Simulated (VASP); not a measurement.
CoSi2: single point with PBEsol

The system is CoSi2.

```
Co Si
1.0
     0.00000    2.58353    2.58353
     2.58353    0.00000    2.58353
     2.58353    2.58353    0.00000
Co Si
1 2
Direct
  0.00000 0.00000 0.00000
  0.25000 0.25000 0.25000
  0.75000 0.75000 0.75000
```

```
Program                : VASP 6.6.1
Task                   : single point
Functional             : PBEsol
Potentials or basis    : VASP PAW PBE potentials, release 64 (Co, Si)
Cutoff                 : 520 eV
k mesh                 : 14 × 14 × 14
Occupations            : gaussian, width 0.15 eV
Spin                   : no spin polarisation
Dipole correction      : no
Further INCAR settings : ALGO = Normal; EDIFF = 1e-06; NBANDS = 16
```

The pressure is 19.6 GPa. The band gap on the k mesh is zero (an odd number of electrons rules out a gap without spin polarisation).

Levels at points of the mesh, in eV from the Fermi level:
```
           k point  band 6  band 7  band 8  band 9  band 10  band 11  band 12  band 13
(0.00, 0.00, 0.00)   -2.30    1.91    3.43    3.43     3.43     3.87     3.87     3.87
(0.50, 0.00, 0.00)   -1.96   -1.96   -0.52   -0.52     2.99     3.75     3.75     5.33
(0.50, 0.50, 0.00)   -2.30   -2.30   -2.27   -1.60     2.05     2.93     8.69    10.72
```

It took 24 s on 1 thread of Intel(R) Xeon(R) 6975P-C (Granite Rapids), with other jobs on the host, peak memory 0.19 GiB.

Caveat: the cell stands under pressure; the PAW data sets were made with another functional, which shifts forces and pressure a little; the run has no spin polarisation. Spin polarisation is off, so any magnetic state and its effect on volume and gap are missing.
